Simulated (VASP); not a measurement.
Input of a VASP 6.6.1 run:

File POSCAR:

```
La2O3
1.0
    3.8953418999      0.0000000000      0.0000000000
   -1.9476709499      3.3734650417      0.0000000000
    0.0000000000      0.0000000000      6.0643412919
La O
2 3
Direct
    0.3333333333      0.6666666667      0.2461581718
    0.6666666667      0.3333333333      0.7538418282
    0.0000000000      0.0000000000      0.0000000000
    0.3333333333      0.6666666667      0.6461107821
    0.6666666667      0.3333333333      0.3538892179
```

The input INCAR.step1:

```
PREC = Accurate
ENCUT = 520
ISMEAR = 0
SIGMA = 0.01
LREAL = F
LASPH = T
NELM = 60
NBANDS = 28
GGA = PE
ALGO = Normal
EDIFF = 1E-4
LWAVE = T
LCHARG = F
```

Contents of INCAR.step2:

```
PREC = Accurate
ENCUT = 520
EDIFF = 1E-7
ISMEAR = 0
SIGMA = 0.01
LREAL = F
LASPH = T
NELM = 60
ALGO = Normal
ISIF = 2
LWAVE = F
LCHARG = F
METAGGA = R2SCAN
LMIXTAU = T
NBANDS = 28
ISTART = 1
```

KPOINTS

```
regular mesh
0
Gamma
  6 6 4
```

Potentials or basis: VASP PAW PBE potentials, release 64 (La, O).

Command:

```bash
$ cat potpaw_PBE.64/La/POTCAR potpaw_PBE.64/O/POTCAR > POTCAR
$ cp INCAR.step1 INCAR
$ mpirun -np 1 vasp_std > vasp.out
$ cp INCAR.step2 INCAR
$ mpirun -np 1 vasp_std > vasp.out
```

Estimate the band gap on the k mesh.

4.25 eV (least direct gap 4.35 eV).

What does it give for the pressure?

4.0 GPa.

What does it give for the largest force?

0.222 eV/Å.

Forces in eV/Å, atoms in the order of the input:
```
La   0.000  0.000 -0.222
La   0.000  0.000  0.222
O    0.000  0.000  0.000
O    0.000  0.000 -0.033
O    0.000  0.000  0.033
```

Caveat: the cell stands under pressure; the PAW data sets were made with another functional, which shifts forces and pressure a little; spin-orbit coupling is left out, which moves the levels of the heavy elements. A k mesh can miss the band edges.

Timing: the r2SCAN single point behind this (5 atoms in its input) took 5 min on one MPI rank of Intel Xeon Platinum 8488C (Sapphire Rapids). The host was shared, so the time is rough.
